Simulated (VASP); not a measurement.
**La2Si2NiO2 (an interface model): single point with PBE**

The system is La2Si2NiO2 (an interface model).

```
O La Si Ni
1.0
     3.95246    0.00000    0.00000
    -1.97623    3.42293    0.00000
     0.00000    0.00000   19.31047
O La Si Ni
2 2 2 1
Cartesian
  0.0000 2.2820 6.1078
  0.0000 0.0000 8.2530
  1.9762 1.1410 6.7198
  0.0000 2.2820 9.8181
  3.9525 0.0000 11.8261
  0.0000 2.2820 13.0717
  1.9762 1.1410 12.4049
```

* Program: VASP 6.6.1
* Task: single point
* Functional: PBE
* Potentials or basis: VASP PAW PBE potentials, release 64 (O, La, Si, Ni)
* Cutoff: 520 eV
* k mesh: 12 × 12 × 1
* Occupations: methfessel-paxton, width 0.1 eV
* Spin: no spin polarisation
* Dipole correction: yes
* Further INCAR settings: ALGO = Normal; EDIFF = 1e-06; NBANDS = 35; NELMDL = -8

- Largest force: 0.018 eV/Å
- Band gap on the k mesh: zero (bands 26 and 27 overlap by 0.36 eV)

Forces on the atoms (eV/Å):
```
O    0.000  0.000  0.007
O    0.000  0.000 -0.002
La   0.000  0.000 -0.004
La   0.000  0.000  0.005
Si   0.000  0.000  0.008
Si   0.000  0.000 -0.018
Ni   0.000  0.000  0.004
```

Levels at points of the mesh, in eV from the Fermi level:
```tsv
k point	band 22	band 23	band 24	band 25	band 26	band 27	band 28	band 29	band 30	band 31
(0.00, 0.00, 0.00)	-2.40	-2.40	-0.53	0.15	0.15	0.40	1.06	1.06	1.08	1.43
(0.50, 0.00, 0.00)	-2.98	-2.42	-2.31	-1.98	-1.10	0.04	0.94	1.46	1.58	1.63
```

Run time: 11 min on 1 thread of Intel Xeon 8481C, with other jobs on the host, peak memory 0.49 GiB.

Caveat: spin-orbit coupling is left out, which moves the levels of the heavy elements. With open d or f shells a metallic result of PBE can be an artefact of self-interaction; +U or a hybrid may open a gap.
